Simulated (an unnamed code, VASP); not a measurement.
**One calculation of SnC2, two programs**

Contents of INCAR:

```
SYSTEM = SnC2
PREC = Accurate
ENCUT = 600
EDIFF = 1E-7
ISMEAR = 0
SIGMA = 0.2
LREAL = .FALSE.
LASPH = .TRUE.
NELM = 120
ALGO = Normal
ISIF = 3
LWAVE = .FALSE.
LCHARG = .FALSE.
GGA = PE
IBRION = 2
NSW = 36
EDIFFG = -0.08
GGA_COMPAT = .FALSE.
NELMIN = 4
```

File KPOINTS:

```
Automatic mesh
0
G
  4 4 4
  0 0 0
```

The input POSCAR:

```
SnC2
1.0
    0.0000000000      3.7858977500      3.7858977500
    3.7858977500      0.0000000000      3.7858977500
    3.7858977500      3.7858977500      0.0000000000
Sn C
2 4
Direct
    0.2500000000      0.2500000000      0.2500000000
    0.0000000000      0.0000000000      0.0000000000
    0.6250000000      0.1250000000      0.6250000000
    0.6250000000      0.6250000000      0.1250000000
    0.1250000000      0.6250000000      0.6250000000
    0.6250000000      0.6250000000      0.6250000000
```

Input for the unnamed code:

```yaml
crystal:
  lattice:
    - [0.0, 3.78589775, 3.78589775]
    - [3.78589775, 0.0, 3.78589775]
    - [3.78589775, 3.78589775, 0.0]
  atoms:
    - { symbol: Sn, position: [0.25, 0.25, 0.25] }
    - { symbol: Sn, position: [0.0, 0.0, 0.0] }
    - { symbol: C, position: [0.625, 0.125, 0.625] }
    - { symbol: C, position: [0.625, 0.625, 0.125] }
    - { symbol: C, position: [0.125, 0.625, 0.625] }
    - { symbol: C, position: [0.625, 0.625, 0.625] }
basis:
  ecutwfc: 420
kpoints:
  mp_grid: { grid: [4, 4, 4] }
hamiltonian:
  xc: pbe
scf:
  occupations: { method: gaussian, width: 0.2 }
  lower_state_search: "off"
output:
  forces: true
  stress: true
  eigenvalues: true
relax:
  adjacent_minimum: "off"
  f_tol: 0.08
  max_steps: 16
  cell: { stress_tol: 0.8 }
```

Change from the starting cell: species swapped into the NaAg2 type (Fd-3m, No. 227).

Alike in both runs: task relaxation of cell and atoms; functional PBE; k mesh 4 × 4 × 4; occupations gaussian, width 0.2 eV; no spin polarisation.

```csv
,VASP,unnamed code
version,VASP 6.6.1,unnamed code
potentials or method,"VASP PAW PBE potentials, release 64 (Sn_d, C), cutoff 600 eV","scalar-relativistic, plane waves, PAW"
valence electrons in the cell,44,44
```

|  | VASP | unnamed code | unnamed code less VASP |
| --- | --- | --- | --- |
| gap on the k mesh at the Fermi level, each at its own relaxed structure (eV) | none | none | - |
| relaxed volume (Å³/atom) | 13.07 | 12.99 | -0.080 |
| relaxed length of the cell vector where the two differ most in proportion (Å) | 4.805 | 4.795 | -0.0098 |

A gap of «none» marks a metal or a gap that the smearing closes.

Noted on VASP's run: the volume moved by over 15 %.

Run times:

|  | unnamed code | VASP |
| --- | --- | --- |
| wall time | 16 s | not given |
| run on | 1 thread | 1 core |
| processor | Intel Xeon at 2.5 GHz (Skylake/Cascade Lake) | Intel Xeon 6975P-C (Granite Rapids) |
| launch command | `dft run input.yaml --threads 1 --pin off --max-ram 2560MiB --backend cpu --events-out ev --progress --plain --runs-dir out` | `mpirun -np 1 vasp_std > vasp.out` |

Each time is that of a single run on a shared host, so it is rough. The unnamed code's time covers its whole relaxation, of 5 steps. The unnamed code was a development build.
